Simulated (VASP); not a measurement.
A run of VASP 6.6.1 is set up as follows.

INCAR

```
ALGO = Fast
EDIFF = 1E-6
ENCUT = 520
GGA = RE
ISIF = 2
ISMEAR = -1
ISPIN = 2
LASPH = T
LCHARG = F
LMAXMIX = 4
LORBIT = 11
LREAL = F
LWAVE = F
MAGMOM = 1 1 1 1 0 0 0.6 0.6 0 0
NBANDS = 72
NELM = 150
PREC = Accurate
SIGMA = 0.05
```

File KPOINTS:

```
k-points
0
Gamma
  8 8 1
```

POSCAR

```
NiMoIrPdW
1.0
    2.7813984164      0.0000028977      0.0000000000
   -1.3907017177      2.4087602378      0.0000000000
    0.0000000000      0.0000000000     22.1387261440
Ni Mo Pd Ir W
2 2 2 2 2
Direct
    0.3333333333      0.6666666667      0.8501218561
    0.6666666667      0.3333333333      0.1498781439
    0.6666666667      0.3333333333      0.7596341939
    0.3333333333      0.6666666667      0.2403658061
    0.3333333333      0.6666666667      0.0535248183
    0.6666666667      0.3333333333      0.9464751817
    0.3333333333      0.6666666667      0.6576793322
    0.6666666667      0.3333333333      0.3423206678
    0.3333333333      0.6666666667      0.4442709333
    0.6666666667      0.3333333333      0.5557290667
```

Potentials or basis: VASP PAW PBE potentials, release 64 (Ni, Mo_sv, Pd, Ir, W_sv).

Launch:

```sh
$ cat potpaw_PBE.64/Ni/POTCAR potpaw_PBE.64/Mo_sv/POTCAR potpaw_PBE.64/Pd/POTCAR potpaw_PBE.64/Ir/POTCAR potpaw_PBE.64/W_sv/POTCAR > POTCAR
$ mpirun -np 1 vasp_std > vasp.out
```

Predict the pressure.

0.3 GPa.

Estimate the band gap on the k mesh.

zero (filled and empty bands overlap).

Predict the largest force.

0.017 eV/Å.

Stress tensor (GPa, compression positive):
```
0.36 0.00 0.00
0.00 0.36 0.00
0.00 0.00 0.24
```

Caveat: the moments typed at the start vanished in this run; the PAW data sets were made with another functional, which shifts forces and pressure a little; spin-orbit coupling is left out, which moves the levels of the heavy elements.

The revPBE single point behind this (10 atoms in its input) took 11 min of wall time on one MPI rank of AMD EPYC 7R13 (Zen 3). The host was shared with other jobs, which can slow a run.
